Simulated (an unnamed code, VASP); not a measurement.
## Ba2Tl5V3O12: VASP beside the unnamed code

```xyz
22
Lattice="8.3141 0.0000 0.0000 -4.1571 7.2003 0.0000 0.0000 0.0000 7.0570" Properties=species:S:1:pos:R:3 pbc="T T T"
Ba    0.0000    0.0000    1.6621
Ba    0.0000    0.0000    5.3950
V     4.1571    0.0000    0.0000
V    -2.0785    3.6001    0.0000
V     2.0785    3.6001    0.0000
Tl    4.1571    0.0000    3.5285
Tl   -2.0785    3.6001    3.5285
Tl    2.0785    3.6001    3.5285
Tl    0.0000    4.8002    1.5871
Tl    4.1571    2.4001    5.4700
O     1.3904    2.4721    5.7475
O     1.3209    7.1683    5.7475
O    -2.7113    4.7601    5.7475
O     1.4457    2.4402    1.3095
O     5.5474    4.7281    1.3095
O     5.4780    0.0320    1.3095
O     2.7667    4.7281    1.3095
O     2.8361    0.0320    1.3095
O     6.8684    2.4402    1.3095
O     2.7113    4.7601    5.7475
O    -1.3904    2.4721    5.7475
O    -1.3210    7.1683    5.7475
```

Change from the starting cell: volume scaled by 1.06.

Alike in both runs: task single point; functional PBE; k mesh 3 × 3 × 3; occupations fermi-dirac, width 0.05 eV; collinear spin.

```csv
,VASP,unnamed code
version,VASP 6.6.1,unnamed code
potentials or method,"VASP PAW PBE potentials, release 64 (Ba_sv, V_sv, Tl_d, O), cutoff 520 eV","all-electron LAPW, scalar-relativistic"
```

|  | VASP | unnamed code | unnamed code less VASP |
| --- | --- | --- | --- |
| gap on the k mesh at the Fermi level (eV) | none | none | - |
| pressure (GPa) | -3.9 | -4.4 | -0.44 |
| traceless stress, the component that is largest in VASP (GPa) | -0.92 | -0.87 | +0.048 |
| rms of the force components (eV/Å) | 0.285 | 0.308 | +0.0228 |
| net moment per atom (μB) | 0.00 | 0.00 | 0.000 |

Atom by atom the forces differ by 0.029 eV/Å (rms over components). A gap of «none» marks a metal or a gap that the smearing closes. The unnamed code ran all-electron here, and VASP with PAW potentials.

Neither program's run includes spin-orbit coupling. Noted on the unnamed code's run: the k mesh is thin for a metal, which can move the energy by tens of meV per atom.

Cost of the runs:

- unnamed code: 14 min of wall time on 8 threads of an AMD EPYC 7571, started by `dft run input.yaml --threads 8 --pin off --max-ram 30720MiB --backend cpu --events-out ev --progress --plain --runs-dir out`.

Each run was timed once on a host shared with other jobs, which can slow it. A run may also have computed things that aren't shown. The unnamed code was a development build. These times show the scale of the cost.
